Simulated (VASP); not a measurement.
# La (P6_3/mmc) in VASP: single point with PBEsol

Aim: the single point of La with PBEsol.

Everything below comes from runs of VASP 6.6.1. Logs are shortened: lines on timing, memory, paths and dates and some standing lists are left out, and cuts for length are marked.

## (1) The cell of the first run

It takes space group P6_3/mmc (No. 194, hexagonal). The conventional cell has a = 3.750 Å, b = 3.750 Å, c = 6.070 Å, α = 90.00°, β = 90.00°, γ = 120.00°. La (site symmetry -6m2) has 12 La at 3.73 to 3.75 Å within 4.9 Å.

## (2) Single point, PBEsol, collinear spin, zero start

INCAR

```
ALGO = Normal
EDIFF = 1E-6
ENCUT = 500
GGA = PS
GGA_COMPAT = F
ISIF = 2
ISMEAR = 0
ISPIN = 2
LASPH = T
LCHARG = T
LELF = T
LMAXMIX = 6
LORBIT = 11
LREAL = F
LVHAR = T
LWAVE = F
MAGMOM = 0 0
NBANDS = 22
NELM = 200
PREC = Accurate
SIGMA = 0.15
```

KPOINTS

```
k-points
0
Gamma
  9 9 5
```

POSCAR

```
La
1.0
    3.7500000000      0.0000000000      0.0000000000
   -1.8750000000      3.2476000000      0.0000000000
    0.0000000000      0.0000000000      6.0700000000
La
2
Direct
    0.3333333333      0.6666666667      0.2500000000
    0.6666666667      0.3333333333      0.7500000000
```

Potentials or basis: VASP PAW PBE potentials, release 64 (La).

Run with:

```
cat potpaw_PBE.64/La/POTCAR > POTCAR
mpirun -np 1 vasp_std > vasp.out
```

OUTCAR:

```text
EDIFF = 1E-6
   ENCUT = 500
   GGA = PS
   ISIF = 2
   ISMEAR = 0
   ISPIN = 2
   LASPH = T
   LORBIT = 11
   LREAL = F
   NELM = 200
   PREC = Accurate

 ion  position               nearest neighbor table
   1  0.333  0.667  0.250-
   2  0.667  0.333  0.750-

  LATTYP: Found a hexagonal cell.
 ALAT       =     3.7500000000
 C/A-ratio  =     1.6186666667

  Lattice vectors:

 A1 = (   3.7500000000,   0.0000000000,   0.0000000000)
 A2 = (  -1.8750000000,   3.2476000000,   0.0000000000)
 A3 = (   0.0000000000,   0.0000000000,   6.0700000000)

Analysis of symmetry for initial positions (statically):
=====================================================================
 Subroutine PRICEL returns:
 Original cell was already a primitive cell.

 Routine SETGRP: Setting up the symmetry group for a
 hexagonal supercell.

 Subroutine GETGRP returns: Found 24 space group operations
 (whereof 12 operations were pure point group operations)
 out of a pool of 24 trial point group operations.

The static configuration has the point symmetry D_3d.
 The point group associated with its full space group is D_6h.

Analysis of symmetry for dynamics (positions and initial velocities):
=====================================================================
 Subroutine PRICEL returns:
 Original cell was already a primitive cell.

 Routine SETGRP: Setting up the symmetry group for a
 hexagonal supercell.

 Subroutine GETGRP returns: Found 24 space group operations
 (whereof 12 operations were pure point group operations)
 out of a pool of 24 trial point group operations.

The dynamic configuration has the point symmetry D_3d.
 The point group associated with its full space group is D_6h.

Analysis of structural, dynamic, and magnetic symmetry:
=====================================================================
 Subroutine PRICEL returns:
 Original cell was already a primitive cell.

 Routine SETGRP: Setting up the symmetry group for a
 hexagonal supercell.

 Subroutine GETGRP returns: Found 24 space group operations
 (whereof 12 operations were pure point group operations)
 out of a pool of 24 trial point group operations.

The overall configuration has the point symmetry D_3d.
 The point group associated with its full space group is D_6h.

 Subroutine INISYM returns: Found 24 space group operations
 (whereof 12 operations are pure point group operations),
 and found     1 'primitive' translations

----------------------------------------------------------------------------------------

                                     Primitive cell

  volume of cell :      73.9235

  direct lattice vectors                    reciprocal lattice vectors
     3.750000000  0.000000000  0.000000000     0.266666667  0.153959847  0.000000000
    -1.875000000  3.247600000  0.000000000     0.000000000  0.307919695  0.000000000
     0.000000000  0.000000000  6.070000000     0.000000000  0.000000000  0.164744646

  length of vectors
     3.750000000  3.750004101  6.070000000     0.307920031  0.307919695  0.164744646

  position of ions in fractional coordinates (direct lattice)
     0.333333333  0.666666667  0.250000000
     0.666666667  0.333333333  0.750000000

  ion indices of the primitive-cell ions
   primitive index   ion index
                 1           1
                 2           2

----------------------------------------------------------------------------------------

 KPOINTS: k-points

Automatic generation of k-mesh.
 Grid dimensions read from file:
 generate k-points for:    9    9    5

 Generating k-lattice:

  Cartesian coordinates                     Fractional coordinates (reciprocal lattice)
     0.029629630  0.017106650  0.000000000     0.111111111  0.000000000  0.000000000
     0.000000000  0.034213299  0.000000000     0.000000000  0.111111111  0.000000000
     0.000000000  0.000000000  0.032948929     0.000000000  0.000000000  0.200000000

  Length of vectors
     0.034213337  0.034213299  0.032948929

  Shift w.r.t. Gamma in fractional coordinates (k-lattice)
     0.000000000  0.000000000  0.000000000

 Subroutine IBZKPT returns following result:
 ===========================================

 Found     36 irreducible k-points:

 Following reciprocal coordinates:
            Coordinates               Weight
  0.000000  0.000000  0.000000      1.000000
  0.111111 -0.000000  0.000000      6.000000
  0.222222 -0.000000  0.000000      6.000000
  0.333333  0.000000  0.000000      6.000000
  0.444444 -0.000000  0.000000      6.000000
  0.111111  0.111111  0.000000      6.000000
[... 16 lines left out ...]
  0.333333  0.222222  0.200000     24.000000
  0.333333  0.333333  0.200000      4.000000
 [... further k-points ...]
   k-points           NKPTS =     36   k-points in BZ     NKDIM =     36   number of bands    NBANDS=     22
   number of dos      NEDOS =    301   number of ions     NIONS =      2
   total plane-waves  NPLWV =  37632
   dimension x,y,z NGX =    28 NGY =   28 NGZ =   48
   dimension x,y,z NGXF=    56 NGYF=   56 NGZF=   96
   ions per type =               2
   NGX,Y,Z   is equivalent  to a cutoff of  12.41, 12.41, 13.15 a.u.
   NGXF,Y,Z  is equivalent  to a cutoff of  24.83, 24.83, 26.29 a.u.
 SYSTEM =  unknown system
   PREC   = accura    normal or accurate (medium, high low for compatibility)
   ISTART =      0    job   : 0-new  1-cont  2-samecut
   ICHARG =      2    charge: 1-file 2-atom 10-const
   ISPIN  =      2    spin polarized calculation?
   LNONCOLLINEAR =      F non collinear calculations
   LSORBIT =      F    spin-orbit coupling
   LASPH  =      T    aspherical Exc in radial PAW
   ENCUT  =  500.0 eV  36.75 Ry    6.06 a.u.   6.84  6.84 11.07*2*pi/ulx,y,z
   NELM   =    200;   NELMIN=  2; NELMDL= -5     # of ELM steps
   EDIFF  = 0.1E-05   stopping-criterion for ELM
   LREAL  =      F    real-space projection
   EDIFFG = 0.1E-04   stopping-criterion for IOM
   NSW    =      0    number of steps for IOM
   IBRION =     -1    ionic relax: 0-MD 1-quasi-New 2-CG
   NFREE  =      0    steps in history (QN), initial steepest desc. (CG)
   ISIF   =      2    stress and relaxation
   ISYM   =      2    0-nonsym 1-usesym 2-fastsym
   POTIM  = 0.5000    time-step for ionic-motion
   TEBEG  =    0.0;   TEEND  =   0.0 temperature during run
   PSTRESS=    0.0 pullay stress
   NELECT =      22.0000    total number of electrons
   NUPDOWN=      -1.0000    fix difference up-down
   EMIN   =  10.00;   EMAX   =-10.00  energy-range for DOS
   EFERMI =   0.00;   METHOD = LEGACY
   ISMEAR =     0;   SIGMA  =   0.15  broadening in eV -4-tet -1-fermi 0-gaus
   EFERMI_NEDOS =   21; number of points for ismear=-14 and -15
   IALGO  =     38    algorithm
   IMIX   =      4    mixing-type and parameters
     AMIX     =   0.40;   BMIX     =  1.00
     AMIX_MAG =   1.60;   BMIX_MAG =  1.00
  volume/ion in A,a.u.               =      36.96       249.43
  Fermi-wavevector in a.u.,A,eV,Ry     =   1.093004  2.065477 16.254291  1.194657
  Thomas-Fermi vector in A             =   2.229280
   LORBIT       =     11    0 simple, 1 ext, 2 COOP (PROOUT), +10 PAW based schemes
   GGA     = PS    functional components
   LHFCALC =     F    Hartree Fock is set to
   AEXX    =    0.0000 exact exchange contribution
   IVDW    =     0    specifies the selected vdW correction
   LEPSILON=     F    determine dielectric tensor
   LRPA    =     F    only Hartree local field effects (RPA)
 spin polarized calculation
 Gauss-broadening in eV      SIGMA  =   0.15
  energy-cutoff  :      500.00
  volume of cell :       73.92
 maximum number of plane-waves:      1905
 NGX is ok and might be reduce to    28

 number of electron      21.9999997 magnetization       0.0002366

 Free energy of the ion-electron system (eV)
  ---------------------------------------------------
  ext. energy  EPLUGINS =         0.00000000
  ---------------------------------------------------
  free energy    TOTEN  =       -10.61126509 eV

  energy without entropy =      -10.56555239  energy(sigma->0) =      -10.58840874

 E-fermi :   7.7752     XC(G=0):  -9.7032

 val. band max:        7.7746025125   @ k =   0.2222   0.2222   0.2000
 cond. band min:       7.7791832150   @ k =   0.2222  -0.0000   0.2000
 fundamental gap:      0.0045807024
 Fermi energy:         7.7751740033

 spin component 1

 k-point     1 :       0.0000    0.0000    0.0000
  band No.  band energies     occupation
      1     -25.0630      1.00000
      2     -24.8557      1.00000
      3      -9.4120      1.00000
      4      -8.1823      1.00000
      5      -8.1823      1.00000
      6      -7.9924      1.00000
[... 14 lines left out ...]
     21       9.6104      0.00000
     22       9.6106      0.00000

 k-point     2 :       0.1111   -0.0000    0.0000
  band No.  band energies     occupation
      1     -25.0429      1.00000
      2     -24.8462      1.00000
      3      -9.3594      1.00000
      4      -8.3184      1.00000
      5      -8.2245      1.00000
      6      -8.1317      1.00000
[... 14 lines left out ...]
     21       9.7200      0.00000
     22       9.7835      0.00000

 k-point     3 :       0.2222   -0.0000    0.0000
  band No.  band energies     occupation
      1     -24.9899      1.00000
      2     -24.8238      1.00000
      3      -9.2128      1.00000
      4      -8.6534      1.00000
      5      -8.4593      1.00000
      6      -8.3241      1.00000
[... 14 lines left out ...]
     21       9.8280      0.00000
     22       9.8650      0.00000
[... 476 lines left out ...]
 k-point    23 :       0.3333    0.2222    0.2000
  band No.  band energies     occupation
      1     -24.8411      1.00000
      2     -24.8028      1.00000
      3      -9.1596      1.00000
      4      -9.0328      1.00000
      5      -8.7826      1.00000
      6      -8.5563      1.00000
[... 14 lines left out ...]
     21       9.9295      0.00000
     22      10.0095      0.00000

 k-point    24 :       0.3333    0.3333    0.2000
  band No.  band energies     occupation
      1     -24.8142      1.00000
      2     -24.8142      1.00000
      3      -9.0197      1.00000
      4      -8.9841      1.00000
      5      -8.9841      1.00000
      6      -8.6556      1.00000
[... 14 lines left out ...]
     21       9.9609      0.00000
     22      10.0804      0.00000

 [... further k-points ...]

 spin component 2

 k-point     1 :       0.0000    0.0000    0.0000
  band No.  band energies     occupation
      1     -25.0628      1.00000
      2     -24.8555      1.00000
      3      -9.4121      1.00000
      4      -8.1824      1.00000
      5      -8.1824      1.00000
      6      -7.9925      1.00000
[... 14 lines left out ...]
     21       9.6108      0.00000
     22       9.6110      0.00000

 k-point     2 :       0.1111   -0.0000    0.0000
  band No.  band energies     occupation
      1     -25.0428      1.00000
      2     -24.8460      1.00000
      3      -9.3595      1.00000
      4      -8.3185      1.00000
      5      -8.2246      1.00000
      6      -8.1318      1.00000
[... 14 lines left out ...]
     21       9.7176      0.00000
     22       9.7956      0.00000

 k-point     3 :       0.2222   -0.0000    0.0000
  band No.  band energies     occupation
      1     -24.9897      1.00000
      2     -24.8236      1.00000
      3      -9.2129      1.00000
      4      -8.6534      1.00000
      5      -8.4594      1.00000
      6      -8.3242      1.00000
[... 14 lines left out ...]
     21       9.8227      0.00000
     22       9.8643      0.00000
[... 476 lines left out ...]
 k-point    23 :       0.3333    0.2222    0.2000
  band No.  band energies     occupation
      1     -24.8409      1.00000
      2     -24.8026      1.00000
      3      -9.1597      1.00000
      4      -9.0329      1.00000
      5      -8.7827      1.00000
      6      -8.5564      1.00000
[... 14 lines left out ...]
     21       9.9313      0.00000
     22      10.0351      0.00000

 k-point    24 :       0.3333    0.3333    0.2000
  band No.  band energies     occupation
      1     -24.8140      1.00000
      2     -24.8140      1.00000
      3      -9.0198      1.00000
      4      -8.9842      1.00000
      5      -8.9842      1.00000
      6      -8.6557      1.00000
[... 14 lines left out ...]
     21       9.9610      0.00000
     22      10.0726      0.00000

 [... further k-points ...]

------------------------ aborting loop because EDIFF is reached ----------------------------------------

  FORCE on cell =-STRESS in cart. coord.  units (eV):
  Direction    XX          YY          ZZ          XY          YZ          ZX
  --------------------------------------------------------------------------------------
  -------------------------------------------------------------------------------------
  Total       -0.7079206     -0.7079227     -0.7053081      0.0000000      0.0000000      0.0000000
  in kB      -15.3430842    -15.3431290    -15.2864624      0.0000000      0.0000000      0.0000000
  external PRESSURE =     -15.3242252 kB  Pullay stress =       0.0000000 kB

 VOLUME and BASIS-vectors are now :
 -----------------------------------------------------------------------------
  energy-cutoff  :      500.00
  volume of cell :       73.92
      direct lattice vectors                 reciprocal lattice vectors
     3.750000000  0.000000000  0.000000000     0.266666667  0.153959847  0.000000000
    -1.875000000  3.247600000  0.000000000     0.000000000  0.307919695  0.000000000
     0.000000000  0.000000000  6.070000000     0.000000000  0.000000000  0.164744646

 POSITION                                       TOTAL-FORCE (eV/Angst)
 -----------------------------------------------------------------------------------
     -0.00000      2.16507      1.51750        -0.000000      0.000000     -0.000000
      1.87500      1.08253      4.55250         0.000000     -0.000000      0.000000
 -----------------------------------------------------------------------------------
    total drift:                               -0.000000      0.000000     -0.000000

  FREE ENERGIE OF THE ION-ELECTRON SYSTEM (eV)
  ---------------------------------------------------
  free  energy   TOTEN  =       -10.6112650946 eV

  energy  without entropy=      -10.5655523940  energy(sigma->0) =      -10.58840874

 total charge

# of ion       s       p       d       f       tot
--------------------------------------------------
    1        2.100   5.537   0.880   0.083   8.600
    2        2.100   5.537   0.880   0.083   8.600
--------------------------------------------------
tot          4.199  11.075   1.759   0.167  17.200

 magnetization (x)

# of ion       s       p       d       f       tot
--------------------------------------------------
    1        0.000  -0.000   0.000   0.000   0.000
    2        0.000  -0.000   0.000   0.000   0.000
--------------------------------------------------
tot          0.000  -0.000   0.000   0.000   0.000
```

It took 1.9 min on 1 thread of Intel Xeon Platinum 8259CL at 2.50GHz (Skylake/Cascade Lake), shared host; peak memory 0.27 GiB.

Results:

```yaml
Free_energy: -10.6113 eV
Pressure: -1.5 GPa
Band_gap_on_the_k_mesh: zero (filled and empty bands overlap)
Net_moment: 0.00 μB per cell
Valence_electrons_inside_the_program's_atomic_spheres: La 8.60
```

Caveat: the PAW data sets were made with another functional, which shifts forces and pressure a little; spin-orbit coupling is left out, which moves the levels of the heavy elements.
